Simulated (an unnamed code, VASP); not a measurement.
# One calculation of SiNi, two programs

The input INCAR:

```
PREC     = Accurate       # precision mode
ENCUT    = 520            # plane-wave cutoff, eV
EDIFF    = 1E-7           # SCF threshold, eV
ISMEAR   = 0              # smearing method
SIGMA    = 0.15           # smearing width, eV
LREAL    = F              # projectors in reciprocal space
LASPH    = T              # aspherical terms in the spheres
NELM     = 60             # most SCF steps
ALGO     = Fast           # electronic algorithm
ISIF     = 2              # what is computed and relaxed
LWAVE    = F              # write WAVECAR
LCHARG   = F              # write CHGCAR
GGA      = PS             # functional
NBANDS   = 38             # bands
```

File KPOINTS:

```
Automatic mesh
0
Gamma
  8 12 8
```

POSCAR

```
SiNi
1.0
    5.0878282843      0.0000000000      0.0000000000
    0.0000000000      3.3409826335      0.0000000000
    0.0000000000      0.0000000000      5.5278301702
Si Ni
4 4
Direct
    0.3214276657      0.7500000000      0.0865554855
    0.1785723343      0.2500000000      0.5865554855
    0.8214276657      0.7500000000      0.4134445145
    0.6785723343      0.2500000000      0.9134445145
    0.0093007310      0.2500000000      0.1873863638
    0.4906992690      0.7500000000      0.6873863638
    0.5093007310      0.2500000000      0.3126136362
    0.9906992690      0.7500000000      0.8126136362
```

Input for the unnamed code:

```yaml
crystal:
  lattice:
    - [5.0878282843, 0.0, 0.0]
    - [0.0, 3.3409826335, 0.0]
    - [0.0, 0.0, 5.5278301702]
  atoms:
    - { symbol: Si, position: [0.3214276657, 0.75, 0.0865554855] }
    - { symbol: Si, position: [0.1785723343, 0.25, 0.5865554855] }
    - { symbol: Si, position: [0.8214276657, 0.75, 0.4134445145] }
    - { symbol: Si, position: [0.6785723343, 0.25, 0.9134445145] }
    - { symbol: Ni, position: [0.009300731, 0.25, 0.1873863638] }
    - { symbol: Ni, position: [0.490699269, 0.75, 0.6873863638] }
    - { symbol: Ni, position: [0.509300731, 0.25, 0.3126136362] }
    - { symbol: Ni, position: [0.990699269, 0.75, 0.8126136362] }
basis:
  ecutwfc: 420
kpoints:
  mp_grid: { grid: [8, 12, 8] }
hamiltonian:
  xc: pbesol
scf:
  occupations: { method: gaussian, width: 0.15 }
output:
  forces: true
  stress: true
  eigenvalues: true
```

Change from the starting cell: strain -0.0050 x Voigt [0, 1, 0, 0, 0, 0], atoms carried along.

Alike in both runs: task single point; functional PBEsol; k mesh 8 × 12 × 8; occupations gaussian, width 0.15 eV; no spin polarisation.

|  | VASP | unnamed code |
| --- | --- | --- |
| version | VASP 6.6.1 | unnamed code |
| potentials or method | VASP PAW PBE potentials, release 64 (Si, Ni) | scalar-relativistic, plane waves, PAW |
| plane-wave cutoff (eV) | 520 | 420 |
| valence electrons in the cell | 56 | 88 |

|  | VASP | unnamed code | unnamed code less VASP |
| --- | --- | --- | --- |
| gap on the k mesh at the Fermi level (eV) | none | none | - |
| pressure (GPa) | 1.1 | 1.0 | -0.14 |
| traceless stress, the component that is largest in VASP (GPa) | 0.52 | 0.60 | +0.080 |
| rms of the force components (eV/Å) | 0.017 | 0.017 | -0.0005 |

VASP's potentials were made for PBE, not for PBEsol. Atom by atom the forces differ by 0.006 eV/Å (rms over components). A gap of «none» marks a metal or a gap that the smearing closes. The functional is the same, so the differences come from potentials, cutoffs and numerics. VASP's potentials hold 56 valence electrons a cell and the unnamed code's 88, so a difference there can come from the potentials and not from the codes.

Run times:

|  | unnamed code | VASP |
| --- | --- | --- |
| wall time | 28 s | not given |
| run on | 2 threads | 1 core |
| processor | Intel Xeon Platinum 8259CL (Skylake/Cascade Lake) | virtual AMD Turin |
| launch command | `dft run input.yaml --threads 2 --pin off --max-ram 5120MiB --backend cpu --events-out ev --progress --plain --runs-dir out` | `mpirun -np 1 vasp_std > vasp.out` |

Each time is that of a single run on a host shared with other jobs, which can slow it. A time includes anything else that the run computed. The unnamed code was a development build. These times show the scale of the cost.
